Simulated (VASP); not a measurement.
# Be in VASP: single point with PBE

Aim: the single point of Be with PBE.

Program: VASP 6.6.1. These are calculated values, not measurements. Logs are shortened: lines on timing, memory, paths and dates and some standing lists are left out, and cuts for length are marked.

## (1) The cell of the first run

The cell holds a slab with vacuum, 4 atoms: a = 2.323 Å, b = 2.326 Å, c = 17.250 Å, α = 90.00°, β = 90.00°, γ = 60.25°.

## (2) Single point, PBE

Input file INCAR:

```
SYSTEM = Be
PREC = Accurate
ENCUT = 520
EDIFF = 1E-6
ISMEAR = -1
SIGMA = 0.05
LREAL = .False.
LASPH = .True.
NELM = 120
ALGO = Normal
ISIF = 2
LWAVE = .False.
LCHARG = .False.
GGA = PE
NBANDS = 12
GGA_COMPAT = .False.
NELMDL = -8
```

Input file KPOINTS:

```
Automatic mesh
0
Gamma
  7 7 1
  0 0 0
```

Input file POSCAR:

```
Be
1.0
   -2.3231630000      0.0000000000      0.0000000000
   -1.1543080000      2.0198490000      0.0000000000
    0.0000000000      0.0000000000    -17.2500510000
Be
4
Direct
    0.7479927080      0.4777832402      0.8367141639
    0.7585054055      0.9028234289      0.6173922616
    0.1395681014      0.2721782668      0.9548319017
    0.4806849673      0.2609021764      0.7370617049
```

Potentials or basis: VASP PAW PBE potentials, release 64 (Be).

Started as:

```sh
$ cat potpaw_PBE.64/Be/POTCAR > POTCAR
$ mpirun -np 1 vasp_std > vasp.out
```

OUTCAR:

```text
SYSTEM = Be
   PREC = Accurate
   ENCUT = 520
   EDIFF = 1E-6
   ISMEAR = -1
   LREAL = .False.
   LASPH = .True.
   NELM = 120
   ISIF = 2
   GGA = PE
   NELMDL = -8

 ion  position               nearest neighbor table
   1  0.748  0.478  0.837-   4 1.98   3 2.19   4 2.29   4 2.35
   2  0.759  0.903  0.617-   4 2.20
   3  0.140  0.272  0.955-   1 2.19
   4  0.481  0.261  0.737-   1 1.98   2 2.20   1 2.29   1 2.35

  LATTYP: Found a simple monoclinic cell.
 ALAT       =     2.3231630000
 B/A-ratio  =     7.4252435150
 C/A-ratio  =     1.0014007583
 COS(beta)  =    -0.4961741192

  Lattice vectors:

 A1 = (  -2.3231630000,   0.0000000000,   0.0000000000)
 A2 = (   0.0000000000,   0.0000000000, -17.2500510000)
 A3 = (   1.1543080000,  -2.0198490000,   0.0000000000)

Analysis of symmetry for initial positions (statically):
=====================================================================
 Subroutine PRICEL returns:
 Original cell was already a primitive cell.

 Routine SETGRP: Setting up the symmetry group for a
 simple monoclinic supercell.

 Subroutine GETGRP returns: Found  1 space group operations
 (whereof  1 operations were pure point group operations)
 out of a pool of  4 trial point group operations.

The static configuration has the point symmetry C_1 .

Analysis of symmetry for dynamics (positions and initial velocities):
=====================================================================
 Subroutine PRICEL returns:
 Original cell was already a primitive cell.

 Routine SETGRP: Setting up the symmetry group for a
 simple monoclinic supercell.

 Subroutine GETGRP returns: Found  1 space group operations
 (whereof  1 operations were pure point group operations)
 out of a pool of  4 trial point group operations.

The dynamic configuration has the point symmetry C_1 .

 Subroutine INISYM returns: Found  1 space group operations
 (whereof  1 operations are pure point group operations),
 and found     1 'primitive' translations

----------------------------------------------------------------------------------------

                                     Primitive cell

  volume of cell :      80.9448

  direct lattice vectors                    reciprocal lattice vectors
    -2.323163000  0.000000000  0.000000000    -0.430447627 -0.245993210  0.000000000
    -1.154308000  2.019849000  0.000000000     0.000000000  0.495086514  0.000000000
     0.000000000  0.000000000-17.250051000     0.000000000  0.000000000 -0.057970843

  length of vectors
     2.323163000  2.326417190 17.250051000     0.495780010  0.495086514  0.057970843

  position of ions in fractional coordinates (direct lattice)
     0.747992708  0.477783240  0.836714164
     0.758505406  0.902823429  0.617392262
     0.139568101  0.272178267  0.954831902
     0.480684967  0.260902176  0.737061705

  ion indices of the primitive-cell ions
   primitive index   ion index
                 1           1
                 2           2
                 3           3
                 4           4

----------------------------------------------------------------------------------------

 KPOINTS: Automatic mesh

Automatic generation of k-mesh.
 Grid dimensions read from file:
 generate k-points for:    7    7    1

 Generating k-lattice:

  Cartesian coordinates                     Fractional coordinates (reciprocal lattice)
    -0.061492518 -0.035141887  0.000000000     0.142857143  0.000000000  0.000000000
     0.000000000  0.070726645  0.000000000     0.000000000  0.142857143  0.000000000
     0.000000000  0.000000000 -0.057970843     0.000000000  0.000000000  1.000000000

  Length of vectors
     0.070825716  0.070726645  0.057970843

  Shift w.r.t. Gamma in fractional coordinates (k-lattice)
     0.000000000  0.000000000  0.000000000

 Subroutine IBZKPT returns following result:
 ===========================================

 Found     25 irreducible k-points:

 Following reciprocal coordinates:
            Coordinates               Weight
  0.000000  0.000000  0.000000      1.000000
  0.142857  0.000000  0.000000      2.000000
  0.285714  0.000000  0.000000      2.000000
  0.428571  0.000000  0.000000      2.000000
  0.000000  0.142857  0.000000      2.000000
  0.142857  0.142857  0.000000      2.000000
[... 16 lines left out ...]
 -0.428571  0.428571  0.000000      2.000000
 -0.285714  0.428571  0.000000      2.000000
   k-points           NKPTS =     25   k-points in BZ     NKDIM =     25   number of bands    NBANDS=     12
   number of dos      NEDOS =    301   number of ions     NIONS =      4
   total plane-waves  NPLWV =  41472
   dimension x,y,z NGX =    18 NGY =   18 NGZ =  128
   dimension x,y,z NGXF=    36 NGYF=   36 NGZF=  256
   ions per type =               4
   NGX,Y,Z   is equivalent  to a cutoff of  12.88, 12.86, 12.34 a.u.
   NGXF,Y,Z  is equivalent  to a cutoff of  25.76, 25.73, 24.67 a.u.
 SYSTEM =  Be
   PREC   = accura    normal or accurate (medium, high low for compatibility)
   ISTART =      0    job   : 0-new  1-cont  2-samecut
   ICHARG =      2    charge: 1-file 2-atom 10-const
   ISPIN  =      1    spin polarized calculation?
   LNONCOLLINEAR =      F non collinear calculations
   LSORBIT =      F    spin-orbit coupling
   LASPH  =      T    aspherical Exc in radial PAW
   ENCUT  =  520.0 eV  38.22 Ry    6.18 a.u.   4.32  4.33 32.07*2*pi/ulx,y,z
   NELM   =    120;   NELMIN=  2; NELMDL= -8     # of ELM steps
   EDIFF  = 0.1E-05   stopping-criterion for ELM
   LREAL  =      F    real-space projection
[... 7 lines left out ...]
   TEBEG  =    0.0;   TEEND  =   0.0 temperature during run
   PSTRESS=    0.0 pullay stress
   NELECT =       8.0000    total number of electrons
   NUPDOWN=      -1.0000    fix difference up-down
   EMIN   =  10.00;   EMAX   =-10.00  energy-range for DOS
   EFERMI =   0.00;   METHOD = LEGACY
   ISMEAR =    -1;   SIGMA  =   0.05  broadening in eV -4-tet -1-fermi 0-gaus
   EFERMI_NEDOS =   21; number of points for ismear=-14 and -15
   IALGO  =     38    algorithm
   IMIX   =      4    mixing-type and parameters
     AMIX     =   0.40;   BMIX     =  1.00
     AMIX_MAG =   1.60;   BMIX_MAG =  1.00
  volume/ion in A,a.u.               =      20.24       136.56
  Fermi-wavevector in a.u.,A,eV,Ry     =   0.756906  1.430345  7.794865  0.572906
  Thomas-Fermi vector in A             =   1.855132
   LORBIT       =      0    0 simple, 1 ext, 2 COOP (PROOUT), +10 PAW based schemes
   GGA     = PE    functional components
   LHFCALC =     F    Hartree Fock is set to
   AEXX    =    0.0000 exact exchange contribution
   IVDW    =     0    specifies the selected vdW correction
   LEPSILON=     F    determine dielectric tensor
   LRPA    =     F    only Hartree local field effects (RPA)
 non-spin polarized calculation
  energy-cutoff  :      520.00
  volume of cell :       80.94
 maximum number of plane-waves:      2235
 NGX is ok and might be reduce to    18

 number of electron       8.0000000 magnetization

 Free energy of the ion-electron system (eV)
  ---------------------------------------------------
  ext. energy  EPLUGINS =         0.00000000
  ---------------------------------------------------
  free energy    TOTEN  =       -13.11732038 eV

  energy without entropy =      -13.09445527  energy(sigma->0) =      -13.10588782

 E-fermi :  -0.3970     XC(G=0):  -5.6274

 val. band max:       -0.4014498945   @ k =  -0.4286   0.2857   0.0000
 cond. band min:      -0.3944191413   @ k =   0.1429   0.4286   0.0000
 fundamental gap:      0.0070307532
 Fermi energy:        -0.3969663127

 k-point     1 :       0.0000    0.0000    0.0000
  band No.  band energies     occupation
      1     -10.3058      2.00000
      2      -8.5624      2.00000
      3      -6.9243      2.00000
      4      -3.7684      2.00000
      5      -2.6340      2.00000
      6       2.4764      0.00000
      7       3.9518      0.00000
      8       5.4152      0.00000
      9       5.7253      0.00000
     10       8.5326      0.00000
     11       9.4540      0.00000
     12      13.3481      0.00000

 k-point     2 :       0.1429    0.0000    0.0000
  band No.  band energies     occupation
      1      -9.7369      2.00000
      2      -7.9742      2.00000
      3      -6.3381      2.00000
      4      -3.2050      2.00000
      5      -1.9455      2.00000
      6       2.9316      0.00000
      7       4.6258      0.00000
      8       6.0780      0.00000
      9       6.3356      0.00000
     10       9.0883      0.00000
     11       9.9716      0.00000
     12      11.9042      0.00000

 k-point     3 :       0.2857    0.0000    0.0000
  band No.  band energies     occupation
      1      -8.0392      2.00000
      2      -6.2358      2.00000
      3      -4.6327      2.00000
      4      -1.6736      2.00000
      5       0.0722      0.00017
      6       3.7237      0.00000
      7       5.7748      0.00000
      8       6.6520      0.00000
      9       7.6178      0.00000
     10       8.2995      0.00000
     11       8.7029      0.00000
     12       9.3602      0.00000
[... 286 lines left out ...]
 k-point    23 :      -0.4286    0.4286    0.0000
  band No.  band energies     occupation
      1      -3.3494      2.00000
      2      -3.3264      2.00000
      3      -1.0485      2.00000
      4      -0.5127      1.82026
      5       0.5944      0.00000
      6       1.6991      0.00000
      7       4.4138      0.00000
      8       4.7218      0.00000
      9       6.1488      0.00000
     10       6.5075      0.00000
     11       7.1387      0.00000
     12       8.7686      0.00000

 k-point    24 :      -0.2857    0.4286    0.0000
  band No.  band energies     occupation
      1      -3.5343      2.00000
      2      -1.8802      2.00000
      3      -0.3603      0.64854
      4       0.3650      0.00000
      5       0.9044      0.00000
      6       2.5670      0.00000
      7       2.7717      0.00000
      8       3.1777      0.00000
      9       5.0960      0.00000
     10       6.2888      0.00000
     11       7.1993      0.00000
     12       7.8432      0.00000

 [... further k-points ...]

------------------------ aborting loop because EDIFF is reached ----------------------------------------

  FORCE on cell =-STRESS in cart. coord.  units (eV):
  Direction    XX          YY          ZZ          XY          YZ          ZX
  --------------------------------------------------------------------------------------
  -------------------------------------------------------------------------------------
  Total       -4.2462685     -4.8856625      1.9805652      0.3373267     -1.6012818      2.7815334
  in kB      -84.0483262    -96.7041424     39.2022281      6.6768605    -31.6948990     55.0561560
  external PRESSURE =     -47.1834135 kB  Pullay stress =       0.0000000 kB

 VOLUME and BASIS-vectors are now :
 -----------------------------------------------------------------------------
  energy-cutoff  :      520.00
  volume of cell :       80.94
      direct lattice vectors                 reciprocal lattice vectors
    -2.323163000  0.000000000  0.000000000    -0.430447627 -0.245993210  0.000000000
    -1.154308000  2.019849000  0.000000000     0.000000000  0.495086514  0.000000000
     0.000000000  0.000000000-17.250051000     0.000000000  0.000000000 -0.057970843

 POSITION                                       TOTAL-FORCE (eV/Angst)
 -----------------------------------------------------------------------------------
     -2.28922      0.96505    -14.43336        -0.274496      0.842089     -0.881211
     -2.80427      1.82357    -10.65005        -0.081592     -0.660983      0.137018
     -0.63842      0.54976    -16.47090        -0.659716     -0.322285     -0.049000
     -1.41787      0.52698    -12.71435         1.015805      0.141178      0.793192
 -----------------------------------------------------------------------------------
    total drift:                               -0.000001      0.000003     -0.000000

  FREE ENERGIE OF THE ION-ELECTRON SYSTEM (eV)
  ---------------------------------------------------
  free  energy   TOTEN  =       -13.1173203769 eV

  energy  without entropy=      -13.0944552652  energy(sigma->0) =      -13.10588782
```

It took 34 s on 1 thread of Intel Xeon 8481C, shared host; peak memory 0.19 GiB.

Results:

* Free energy: -13.1173 eV
* Largest force: 1.297 eV/Å
* Band gap on the k mesh: zero (bands 4 and 5 overlap by 3.02 eV)

Forces in eV/Å, atoms in the order of the input:
```
Be  -0.274  0.842 -0.881
Be  -0.082 -0.661  0.137
Be  -0.660 -0.322 -0.049
Be   1.016  0.141  0.793
```

Levels at points of the mesh, in eV from the Fermi level:
```csv
k point,band 2,band 3,band 4,band 5,band 6,band 7
"(0.00, 0.00, 0.00)",-8.17,-6.53,-3.37,-2.24,2.87,4.35
```

Caveat: the k points lie up to 0.45 Å⁻¹ apart, too coarse for converged energies and pressures of a metal; there is no dipole correction, which matters where the two faces differ.
